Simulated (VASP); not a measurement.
**CdF2 (fluorite), PBE single-point calculation: the unnamed code's output and VASP's**

```xyz
3
Lattice="0.0000 2.6942 2.6942 2.6942 0.0000 2.6942 2.6942 2.6942 0.0000" Properties=species:S:1:pos:R:3 pbc="T T T"
Cd    0.0000    0.0000    0.0000
F     1.3471    1.3471    1.3471
F     4.0413    4.0413    4.0413
```

The unnamed code printed

```
SCF 1 converged in 6 iterations: F = -9872.135745 eV  dr2 = 5.33e-9
  greatest PAW one-centre occupation: 1.000 electrons in one spin orbital (limit 2), on the Cd atom at site 0 (counted from 0), in its partial waves of l = 1
NSCF: frozen V_eff on 7 k-points
SCF converged after 6 iterations
Free energy (F): -9872.135745 eV
Harris-Foulkes:  -9872.135745 eV  (|F-HF|=1.10e-9)
Internal energy: -9872.135745 eV  (E = F + TS)
E sigma→0 (E₀):  -9872.135745 eV
Fermi energy:    8.011907 eV
--- Per-component energies (eV) ---
  E_band       = -480.697291
  E_kinetic    = 918.926821
  E_local      = -4235.808698  (includes V_loc(G=0)·N_el)
  E_nonlocal   = 184.210922
  E_hartree    = 1877.450749
  E_xc         = -335.364464
  E_vxc        = -424.895381  (∫ρ·V_xc dr)
  E_paw        = -4487.948782  (= ΣΔE_a)
  E_vpaw       = -678.035436  (= ΣTr[D̂ρ^β])
  E_aug_tail   = 0.004137  (compensation charges beyond the density's cutoff)
  E_ewald      = -3793.606428
  E_smearing   = -0.000000  (= −TS)
  E_closure    = 0.000000  (closes the sum)
  Σ components = -9872.135745   (vs F -9872.135745, Δ=0.00e0)
--- Forces (eV/Å), atoms counted from 1 ---
  atom   1  Cd    -0.00000000    -0.00000000     0.00000000
  atom   2  F     -0.00000000     0.00000000     0.00000000
  atom   3  F      0.00000000     0.00000000     0.00000000
  max |Σ_I F_I| component: 6.94e-18 eV/Å
--- Stress (GPa, compression-positive) ---
        5.432889      -0.000000       0.000000
        0.000000       5.432889       0.000000
        0.000000      -0.000000       5.432889
  P = ⅓ Tr σ = 5.4329 GPa (54.329 kbar)
--- Band table (eV; the first three rows and the last of 29) ---
  k-point 0: bands = ["-91.9452", "-53.0528", "-53.0528", "-53.0528", "-14.3561", "-13.2578", "0.8324", "0.8324", "0.8324", "2.0371", "2.0371", "5.4639", "5.4639", "5.4639", "5.9428", "5.9428", "5.9428", "9.5407", "19.1411", "19.1411", "19.1411"]
  k-point 1: bands = ["-91.9452", "-53.0532", "-53.0529", "-53.0529", "-14.3065", "-13.3016", "0.8910", "0.8910", "0.9972", "2.0192", "2.0192", "4.9927", "5.3598", "5.3598", "5.8354", "5.9535", "5.9535", "10.1176", "18.4302", "19.3714", "19.3714"]
  k-point 2: bands = ["-91.9452", "-53.0540", "-53.0530", "-53.0530", "-14.1718", "-13.4203", "1.0263", "1.0263", "1.4406", "2.0046", "2.0046", "4.2644", "5.0786", "5.0786", "5.3178", "5.9892", "5.9892", "11.4158", "17.2567", "19.9669", "19.9669"]
  k-point 28: bands = ["-91.9451", "-53.0545", "-53.0545", "-53.0537", "-13.7597", "-13.7597", "1.4148", "1.7727", "1.7914", "1.9392", "1.9392", "2.9627", "3.8567", "4.9151", "4.9151", "5.8381", "6.4406", "14.5333", "17.9471", "18.1395", "18.1395"]
```

Datasets and cutoffs are each program's own. VASP's cell holds 26 valence electrons and the unnamed code's 34. The unnamed code's stress includes a Pulay correction; VASP's doesn't.

Problem. What does VASP give for the same cell and level of theory?

Solution. gap between bands v and c 3.07 eV; least direct gap 3.57 eV; pressure 6.2 GPa.

From OUTCAR

```
k-points           NKPTS =     29   k-points in BZ     NKDIM =     29   number of bands    NBANDS=     20

   NELECT =      26.0000    total number of electrons

   dimension x,y,z NGX =    28 NGY =   28 NGZ =   28
   dimension x,y,z NGXF=    56 NGYF=   56 NGZF=   56

  energy-cutoff  :      520.00
  volume of cell :       39.11
      direct lattice vectors                 reciprocal lattice vectors
     0.000000000  2.694177681  2.694177681    -0.185585384  0.185585384  0.185585384
     2.694177681  0.000000000  2.694177681     0.185585384 -0.185585384  0.185585384
     2.694177681  2.694177681  0.000000000     0.185585384  0.185585384 -0.185585384

 k-points in reciprocal lattice and weights: KPOINTS created by Atomic Simulation Env
   0.00000000  0.00000000  0.00000000       0.002
   0.12500000  0.00000000  0.00000000       0.016
   0.25000000  0.00000000  0.00000000       0.016
   0.37500000  0.00000000  0.00000000       0.016
   0.50000000  0.00000000  0.00000000       0.008
   0.12500000  0.12500000  0.00000000       0.012
   0.25000000  0.12500000  0.00000000       0.047
   0.37500000  0.12500000  0.00000000       0.047
   ...

 E-fermi :  -0.8775

 k-point     1 :       0.0000    0.0000    0.0000
  band No.  band energies     occupation
      1     -22.1171      2.00000
      2     -21.0129      2.00000
      3      -6.9277      2.00000
      4      -6.9277      2.00000
      5      -6.9277      2.00000
      6      -5.7210      2.00000
      7      -5.7210      2.00000
      8      -2.2832      2.00000
      9      -2.2832      2.00000
     10      -2.2832      2.00000
     11      -1.8124      2.00000
     12      -1.8124      2.00000
     13      -1.8124      2.00000
     14       1.7543      0.00000
     15      11.3898      0.00000
     16      11.3898      0.00000
     17      11.3898      0.00000
     18      16.3245      0.00000
     19      18.5835      0.00000
     20      18.5835      0.00000

 k-point     2 :       0.1250    0.0000    0.0000
  band No.  band energies     occupation
      1     -22.0672      2.00000
      2     -21.0564      2.00000
      3      -6.8688      2.00000
      4      -6.8688      2.00000
      5      -6.7620      2.00000
      6      -5.7388      2.00000
      7      -5.7388      2.00000
      8      -2.7596      2.00000
      9      -2.3892      2.00000
     10      -2.3892      2.00000
     11      -1.9177      2.00000
     12      -1.8002      2.00000
     13      -1.8002      2.00000
     14       2.3348      0.00000
     15      10.6766      0.00000
     16      11.6192      0.00000
     17      11.6192      0.00000
     18      17.3371      0.00000
     19      18.1837      0.00000
     20      18.1837      0.00000

 k-point     3 :       0.2500    0.0000    0.0000
  band No.  band energies     occupation
      1     -21.9329      2.00000
      2     -21.1766      2.00000
      3      -6.7330      2.00000
      4      -6.7330      2.00000
      5      -6.3172      2.00000
      6      -5.7533      2.00000
      7      -5.7533      2.00000
      8      -3.4933      2.00000
      9      -2.6724      2.00000
     10      -2.6724      2.00000
     11      -2.4354      2.00000
     12      -1.7640      2.00000
     13      -1.7640      2.00000
     14       3.6370      0.00000
     15       9.5025      0.00000
     16      12.2119      0.00000
     17      12.2119      0.00000
     18      17.5172      0.00000
     19      17.5172      0.00000
     20      18.2671      0.00000

 k-point     4 :       0.3750    0.0000    0.0000
  band No.  band energies     occupation
      1     -21.7474      2.00000
      2     -21.3442      2.00000
      3      -6.6216      2.00000
      4      -6.6216      2.00000
      5      -5.7606      2.00000
      6      -5.7017      2.00000
      7      -5.7017      2.00000
      8      -3.9891      2.00000
      9      -3.1462      2.00000
     10      -2.9978      2.00000
     11      -2.9978      2.00000
     12      -1.7254      2.00000
     13      -1.7254      2.00000
     14       5.0562      0.00000
     15       8.4549      0.00000
     16      12.8785      0.00000
     17      12.8785      0.00000
     18      17.0416      0.00000
     19      17.0416      0.00000
     20      17.7940      0.00000

 ...

  Total        1.5050149      1.5050149      1.5050149      0.0000000      0.0000000      0.0000000
  in kB       61.6513648     61.6513648     61.6513648      0.0000000      0.0000000      0.0000000
  external PRESSURE =      61.6513648 kB  Pullay stress =       0.0000000 kB

 POSITION                                       TOTAL-FORCE (eV/Angst)
 -----------------------------------------------------------------------------------
      0.00000      0.00000      0.00000         0.000000     -0.000000      0.000000
      1.34709      1.34709      1.34709        -0.000000     -0.000000     -0.000000
      4.04127      4.04127      4.04127         0.000000      0.000000      0.000000
 -----------------------------------------------------------------------------------
    total drift:                                0.000000      0.000000      0.000000

  FREE ENERGIE OF THE ION-ELECTRON SYSTEM (eV)
  ---------------------------------------------------
  free  energy   TOTEN  =       -10.8597202807 eV

  energy  without entropy=      -10.8597202807  energy(sigma->0) =      -10.85972028
```

VASP's potentials hold 26 valence electrons a cell and the unnamed code's 34, so a difference between the two programs can come from the potentials and not from the codes.

Cost: a run of the PBE single point behind this (3 atoms in its input) took 22 s of wall time on one MPI rank of Intel Xeon Platinum 8488C. Command: `mpirun -np 1 vasp_std`. The host was shared with other jobs, which can slow a run.
